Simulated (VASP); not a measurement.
# Hf (Im-3m) in VASP: further runs

The runs below take Hf through relaxation of cell and atoms, single point, with LDA.

Program: VASP 6.6.1. These are calculated values, not measurements. Logs are shortened: lines on timing, memory, paths and dates and some standing lists are left out, and cuts for length are marked.

**1. The cell of the first run**

It takes space group Im-3m (No. 229, cubic). The conventional cell has a = 3.147 Å, b = 3.147 Å, c = 3.147 Å, α = 90.00°, β = 90.00°, γ = 90.00°. Hf (site symmetry m-3m) has 14 Hf at 2.73 to 3.15 Å within 3.6 Å.

This isn't the form of Hf at room conditions, which is hcp.

**2. Relaxation of cell and atoms, LDA, target pressure 50 GPa, at which the enthalpy is minimised**

Contents of INCAR:

```
ALGO = Normal ; EDIFF = 1E-7
EDIFFG = -0.002 ; ENCUT = 500
GGA_COMPAT = False ; IBRION = 2
ISIF = 3 ; ISMEAR = 0
LASPH = True ; LCHARG = False
LREAL = False ; LWAVE = False
NELM = 120 ; NELMIN = 4
NSW = 100 ; PREC = Accurate
PSTRESS = 500.0 ; SIGMA = 0.1
```

Contents of KPOINTS:

```
k-points
0
Gamma
  18 18 18
```

Contents of POSCAR:

```
Hf
1.0
   -1.5734800921      1.5734800921      1.5734800921
    1.5734800921     -1.5734800921      1.5734800921
    1.5734800921      1.5734800921     -1.5734800921
Hf
1
Direct
    0.0000000000      0.0000000000      0.0000000000
```

Potentials or basis: VASP PAW LDA potentials, release 64 (Hf_pv).

Launch:

```console
$ cat potpaw_LDA.64/Hf_pv/POTCAR > POTCAR
$ mpirun -np 1 vasp_std > vasp.out
```

OUTCAR:

```text
EDIFF = 1E-7
   EDIFFG = -0.002
   ENCUT = 500
   IBRION = 2
   ISIF = 3
   ISMEAR = 0
   LASPH = True
   LREAL = False
   NELM = 120
   NELMIN = 4
   NSW = 100
   PREC = Accurate
   PSTRESS = 500.0

 ion  position               nearest neighbor table
   1  0.000  0.000  0.000-

  LATTYP: Found a body centered cubic cell.
 ALAT       =     3.1469601842

  Lattice vectors:

 A1 = (  -1.5734800921,   1.5734800921,   1.5734800921)
 A2 = (   1.5734800921,  -1.5734800921,   1.5734800921)
 A3 = (   1.5734800921,   1.5734800921,  -1.5734800921)

Analysis of symmetry for initial positions (statically):
=====================================================================
 Subroutine PRICEL returns:
 Original cell was already a primitive cell.

 Routine SETGRP: Setting up the symmetry group for a
 body centered cubic supercell.

 Subroutine GETGRP returns: Found 48 space group operations
 (whereof 48 operations were pure point group operations)
 out of a pool of 48 trial point group operations.

The static configuration has the point symmetry O_h .

Analysis of symmetry for dynamics (positions and initial velocities):
=====================================================================
 Subroutine PRICEL returns:
 Original cell was already a primitive cell.

 Routine SETGRP: Setting up the symmetry group for a
 body centered cubic supercell.

 Subroutine GETGRP returns: Found 48 space group operations
 (whereof 48 operations were pure point group operations)
 out of a pool of 48 trial point group operations.

The dynamic configuration has the point symmetry O_h .

 Subroutine INISYM returns: Found 48 space group operations
 (whereof 48 operations are pure point group operations),
 and found     1 'primitive' translations

----------------------------------------------------------------------------------------

                                     Primitive cell

  volume of cell :      15.5827

  direct lattice vectors                    reciprocal lattice vectors
    -1.573480092  1.573480092  1.573480092     0.000000000  0.317766969  0.317766969
     1.573480092 -1.573480092  1.573480092     0.317766969  0.000000000  0.317766969
     1.573480092  1.573480092 -1.573480092     0.317766969  0.317766969  0.000000000

  length of vectors
     2.725347464  2.725347464  2.725347464     0.449390358  0.449390358  0.449390358

  position of ions in fractional coordinates (direct lattice)
     0.000000000  0.000000000  0.000000000

  ion indices of the primitive-cell ions
   primitive index   ion index
                 1           1

----------------------------------------------------------------------------------------

 KPOINTS: k-points

Automatic generation of k-mesh.
 Grid dimensions read from file:
 generate k-points for:   18   18   18

 Generating k-lattice:

  Cartesian coordinates                     Fractional coordinates (reciprocal lattice)
     0.000000000  0.017653721  0.017653721     0.055555556  0.000000000  0.000000000
     0.017653721  0.000000000  0.017653721     0.000000000  0.055555556  0.000000000
     0.017653721  0.017653721  0.000000000     0.000000000  0.000000000  0.055555556

  Length of vectors
     0.024966131  0.024966131  0.024966131

  Shift w.r.t. Gamma in fractional coordinates (k-lattice)
     0.000000000  0.000000000  0.000000000

 Subroutine IBZKPT returns following result:
 ===========================================

 Found    195 irreducible k-points:

 Following reciprocal coordinates:
            Coordinates               Weight
  0.000000  0.000000  0.000000      1.000000
  0.055556  0.000000  0.000000     12.000000
  0.111111  0.000000  0.000000     12.000000
  0.166667  0.000000  0.000000     12.000000
  0.222222  0.000000  0.000000     12.000000
  0.277778  0.000000  0.000000     12.000000
[... 16 lines left out ...]
  0.333333  0.111111 -0.000000     48.000000
  0.388889  0.111111  0.000000     48.000000
 [... further k-points ...]
   k-points           NKPTS =    195   k-points in BZ     NKDIM =    195   number of bands    NBANDS=      9
   number of dos      NEDOS =    301   number of ions     NIONS =      1
   total plane-waves  NPLWV =   8000
   dimension x,y,z NGX =    20 NGY =   20 NGZ =   20
   dimension x,y,z NGXF=    40 NGYF=   40 NGZF=   40
   ions per type =               1
   NGX,Y,Z   is equivalent  to a cutoff of  12.20, 12.20, 12.20 a.u.
   NGXF,Y,Z  is equivalent  to a cutoff of  24.40, 24.40, 24.40 a.u.
 SYSTEM =  unknown system
   PREC   = accura    normal or accurate (medium, high low for compatibility)
   ISTART =      0    job   : 0-new  1-cont  2-samecut
   ICHARG =      2    charge: 1-file 2-atom 10-const
   ISPIN  =      1    spin polarized calculation?
   LNONCOLLINEAR =      F non collinear calculations
   LSORBIT =      F    spin-orbit coupling
   LASPH  =      T    aspherical Exc in radial PAW
   ENCUT  =  500.0 eV  36.75 Ry    6.06 a.u.   4.97  4.97  4.97*2*pi/ulx,y,z
   NELM   =    120;   NELMIN=  4; NELMDL= -5     # of ELM steps
   EDIFF  = 0.1E-06   stopping-criterion for ELM
   LREAL  =      F    real-space projection
   EDIFFG = -.2E-02   stopping-criterion for IOM
   NSW    =    100    number of steps for IOM
   IBRION =      2    ionic relax: 0-MD 1-quasi-New 2-CG
   NFREE  =      1    steps in history (QN), initial steepest desc. (CG)
   ISIF   =      3    stress and relaxation
   ISYM   =      2    0-nonsym 1-usesym 2-fastsym
   POTIM  = 0.5000    time-step for ionic-motion
   TEBEG  =    0.0;   TEEND  =   0.0 temperature during run
   PSTRESS=  500.0 pullay stress
   NELECT =      10.0000    total number of electrons
   NUPDOWN=      -1.0000    fix difference up-down
   EMIN   =  10.00;   EMAX   =-10.00  energy-range for DOS
   EFERMI =   0.00;   METHOD = LEGACY
   ISMEAR =     0;   SIGMA  =   0.10  broadening in eV -4-tet -1-fermi 0-gaus
   EFERMI_NEDOS =   21; number of points for ismear=-14 and -15
   IALGO  =     38    algorithm
   IMIX   =      4    mixing-type and parameters
     AMIX     =   0.40;   BMIX     =  1.00
     AMIX_MAG =   1.60;   BMIX_MAG =  1.00
  volume/ion in A,a.u.               =      15.58       105.16
  Fermi-wavevector in a.u.,A,eV,Ry     =   1.412083  2.668450 27.129726  1.993979
  Thomas-Fermi vector in A             =   2.533868
   LORBIT       =      0    0 simple, 1 ext, 2 COOP (PROOUT), +10 PAW based schemes
   GGA     = CA    functional components
   LHFCALC =     F    Hartree Fock is set to
   AEXX    =    0.0000 exact exchange contribution
   IVDW    =     0    specifies the selected vdW correction
   LEPSILON=     F    determine dielectric tensor
   LRPA    =     F    only Hartree local field effects (RPA)
 conjugate gradient relaxation of ions
 non-spin polarized calculation
 Gauss-broadening in eV      SIGMA  =   0.10
  energy-cutoff  :      500.00
  volume of cell :       15.58
 maximum number of plane-waves:       410
   NGX =  9   NGY =  9   NGZ =  9

--------------------------------------- Ionic step        1  -------------------------------------------

 number of electron      10.0000001 magnetization

 Free energy of the ion-electron system (eV)
  ---------------------------------------------------
  ext. energy  EPLUGINS =         0.00000000
  ---------------------------------------------------
  free energy    TOTEN  =        -9.95981656 eV

  energy without entropy =       -9.95577224  energy(sigma->0) =       -9.95779440

------------------------ aborting loop because EDIFF is reached ----------------------------------------

  FORCE on cell =-STRESS in cart. coord.  units (eV):
  Direction    XX          YY          ZZ          XY          YZ          ZX
  --------------------------------------------------------------------------------------
  -------------------------------------------------------------------------------------
  Total        4.7264072      4.7264072      4.7264072      0.0000000     -0.0000000      0.0000000
  in kB      485.9571393    485.9571393    485.9571393      0.0000000     -0.0000000      0.0000000
  external PRESSURE =     -14.0428607 kB  Pullay stress =     500.0000000 kB

 VOLUME and BASIS-vectors are now :
 -----------------------------------------------------------------------------
  energy-cutoff  :      500.00
  volume of cell :       15.58
      direct lattice vectors                 reciprocal lattice vectors
    -1.573480092  1.573480092  1.573480092     0.000000000  0.317766969  0.317766969
     1.573480092 -1.573480092  1.573480092     0.317766969  0.000000000  0.317766969
     1.573480092  1.573480092 -1.573480092     0.317766969  0.317766969  0.000000000
[... 44 lines left out ...]
  FREE ENERGIE OF THE ION-ELECTRON SYSTEM (eV)
  ---------------------------------------------------
  free  energy   TOTEN  =        -9.8618741960 eV

  energy  without entropy=       -9.8575299906  energy(sigma->0) =       -9.85970209

  enthalpy is  TOTEN    =        -5.0943812848 eV   P V=        4.7674929111

--------------------------------------- Ionic step        3  -------------------------------------------

 number of electron      10.0000001 magnetization

 Free energy of the ion-electron system (eV)
  ---------------------------------------------------
  ext. energy  EPLUGINS =         0.00000000
  ---------------------------------------------------
  free energy    TOTEN  =        -9.93510009 eV

  energy without entropy =       -9.93096094  energy(sigma->0) =       -9.93303052

 E-fermi :   7.2950     XC(G=0): -13.2452

 val. band max:        7.2937119773   @ k =   0.2222   0.2222   0.0556
 cond. band min:       7.3124214681   @ k =   0.2222   0.1667   0.0000
 fundamental gap:      0.0187094908
 Fermi energy:         7.2950214505

 k-point     1 :       0.0000    0.0000    0.0000
  band No.  band energies     occupation
      1     -20.9550      2.00000
      2     -20.9550      2.00000
      3     -20.9550      2.00000
      4      -0.5786      2.00000
      5       8.9038      0.00000
      6       8.9038      0.00000
      7       8.9038      0.00000
      8      12.9027      0.00000
      9      12.9027      0.00000

 k-point     2 :       0.0556    0.0000    0.0000
  band No.  band energies     occupation
      1     -21.0472      2.00000
      2     -20.9805      2.00000
      3     -20.9562      2.00000
      4      -0.3907      2.00000
      5       8.7708      0.00000
      6       8.8618      0.00000
      7       9.0844      0.00000
      8      12.6542      0.00000
      9      12.8918      0.00000
[... 253 lines left out ...]
 k-point    24 :       0.3889    0.1111    0.0000
  band No.  band energies     occupation
      1     -23.3788      2.00000
      2     -21.8312      2.00000
      3     -21.1094      2.00000
      4       3.1514      2.00000
      5       6.0343      2.00000
      6       9.4960      0.00000
      7      12.7978      0.00000
      8      14.6793      0.00000
      9      18.5415      0.00000

 [... further k-points ...]

------------------------ aborting loop because EDIFF is reached ----------------------------------------

  FORCE on cell =-STRESS in cart. coord.  units (eV):
  Direction    XX          YY          ZZ          XY          YZ          ZX
  --------------------------------------------------------------------------------------
  -------------------------------------------------------------------------------------
  Total        4.8369957      4.8369957      4.8369957      0.0000000      0.0000000      0.0000000
  in kB      499.9048135    499.9048135    499.9048135      0.0000000      0.0000000      0.0000000
  external PRESSURE =      -0.0951865 kB  Pullay stress =     500.0000000 kB

 VOLUME and BASIS-vectors are now :
 -----------------------------------------------------------------------------
  energy-cutoff  :      500.00
  volume of cell :       15.50
      direct lattice vectors                 reciprocal lattice vectors
    -1.570771417  1.570771417  1.570771417     0.000000000  0.318314934  0.318314934
     1.570771417 -1.570771417  1.570771417     0.318314934  0.000000000  0.318314934
     1.570771417  1.570771417 -1.570771417     0.318314934  0.318314934  0.000000000

 POSITION                                       TOTAL-FORCE (eV/Angst)
 -----------------------------------------------------------------------------------
      0.00000      0.00000      0.00000         0.000000      0.000000     -0.000000
 -----------------------------------------------------------------------------------
    total drift:                                0.000000      0.000000      0.000000

  FREE ENERGIE OF THE ION-ELECTRON SYSTEM (eV)
  ---------------------------------------------------
  free  energy   TOTEN  =        -9.9351000875 eV

  energy  without entropy=       -9.9309609427  energy(sigma->0) =       -9.93303052

  enthalpy is  TOTEN    =        -5.0971834272 eV   P V=        4.8379166603

 reached required accuracy - stopping structural energy minimisation
```

Run time: 46 s. Hardware: 1 thread of Intel Xeon 8481C, shared host; peak memory 0.15 GiB.

What came out:

| Property | Result |
| --- | --- |
| Free energy | -9.9351 eV |
| Relaxed volume | 15.50 Å³/atom |
| Relaxed cell | a = 2.721 Å, b = 2.721 Å, c = 2.721 Å, α = 109.47°, β = 109.47°, γ = 109.47° |
| Space group after relaxing (to 0.1 Å) | Im-3m (No. 229) |
| Energy change on relaxing (the run minimises the enthalpy) | +24.7 meV/atom |
| Ionic steps | 3 |
| Pressure after relaxing | 50.0 GPa |
| Band gap on the k mesh | zero (bands 5 and 6 overlap by 2.74 eV) |

The path:
```tsv
step	energy change (eV)	largest force (eV/Å)	pressure (GPa)	volume (Å³)
1	0.0000	0.0000	48.60	15.58
2	0.0979	0.0000	54.01	15.28
3	0.0247	0.0000	49.99	15.50
```

Final structure:
```
Hf
1.0
    -1.57077    1.57077    1.57077
     1.57077   -1.57077    1.57077
     1.57077    1.57077   -1.57077
Hf
1
Direct
  0.00000 0.00000 0.00000
```

Caveat: the cell is relaxed towards a set pressure, so the run minimises the enthalpy, not the energy; spin-orbit coupling is left out, which moves the levels of the heavy elements. LDA usually gives volumes a few per cent too small.

**3. Single point, LDA**

This run uses another cell than the first one, of 13.35 Å³/atom.

Contents of INCAR:

```
  PREC = Accurate
  ENCUT = 500
  EDIFF = 1E-6
  ISMEAR = 0
  SIGMA = 0.1
  LREAL = False
  LASPH = True
  NELM = 120
  ALGO = Normal
  ISIF = 2
  LWAVE = False
  LCHARG = False
  NBANDS = 11
  GGA_COMPAT = False
```

Contents of KPOINTS:

```
regular mesh
0
Gamma
  18 18 18
```

Contents of POSCAR:

```
Hf
1.0
   -1.4944440844      1.4944440844      1.4944440844
    1.4944440844     -1.4944440844      1.4944440844
    1.4944440844      1.4944440844     -1.4944440844
Hf
1
Direct
    0.0000000000      0.0000000000      0.0000000000
```

Potentials or basis: VASP PAW LDA potentials, release 64 (Hf_pv).

Launch:

```console
$ cat potpaw_LDA.64/Hf_pv/POTCAR > POTCAR
$ mpirun -np 1 vasp_std > vasp.out
```

OUTCAR:

```text
PREC = Accurate
   ENCUT = 500
   EDIFF = 1E-6
   ISMEAR = 0
   LREAL = False
   LASPH = True
   NELM = 120
   ISIF = 2

 ion  position               nearest neighbor table
   1  0.000  0.000  0.000-

  LATTYP: Found a body centered cubic cell.
 ALAT       =     2.9888881688

  Lattice vectors:

 A1 = (  -1.4944440844,   1.4944440844,   1.4944440844)
 A2 = (   1.4944440844,  -1.4944440844,   1.4944440844)
 A3 = (   1.4944440844,   1.4944440844,  -1.4944440844)

Analysis of symmetry for initial positions (statically):
[... 513 lines left out ...]

 [... further k-points ...]

------------------------ aborting loop because EDIFF is reached ----------------------------------------

  FORCE on cell =-STRESS in cart. coord.  units (eV):
  Direction    XX          YY          ZZ          XY          YZ          ZX
  --------------------------------------------------------------------------------------
  -------------------------------------------------------------------------------------
  Total        8.3035106      8.3035106      8.3035106     -0.0000000     -0.0000000      0.0000000
  in kB      996.4908720    996.4908720    996.4908720     -0.0000000     -0.0000000      0.0000000
  external PRESSURE =     996.4908720 kB  Pullay stress =       0.0000000 kB

 VOLUME and BASIS-vectors are now :
 -----------------------------------------------------------------------------
  energy-cutoff  :      500.00
  volume of cell :       13.35
      direct lattice vectors                 reciprocal lattice vectors
    -1.494444084  1.494444084  1.494444084     0.000000000  0.334572571  0.334572571
     1.494444084 -1.494444084  1.494444084     0.334572571  0.000000000  0.334572571
     1.494444084  1.494444084 -1.494444084     0.334572571  0.334572571  0.000000000

 POSITION                                       TOTAL-FORCE (eV/Angst)
 -----------------------------------------------------------------------------------
      0.00000      0.00000      0.00000        -0.000000      0.000000      0.000000
 -----------------------------------------------------------------------------------
    total drift:                                0.000000     -0.000000      0.000000

  FREE ENERGIE OF THE ION-ELECTRON SYSTEM (eV)
  ---------------------------------------------------
  free  energy   TOTEN  =        -8.9594179164 eV

  energy  without entropy=       -8.9559790125  energy(sigma->0) =       -8.95769846
```

Run time: 18 s. Hardware: 1 thread of Intel Xeon 8481C, shared host; peak memory 0.14 GiB.

What came out:

```yaml
Free_energy: -8.9594 eV
Pressure: 99.6 GPa
Band_gap_on_the_k_mesh: zero (bands 5 and 6 overlap by 2.69 eV)
```

Caveat: the cell stands under pressure; spin-orbit coupling is left out, which moves the levels of the heavy elements.

The gap in the log of VASP goes by the Fermi energy; the results here count the filled bands.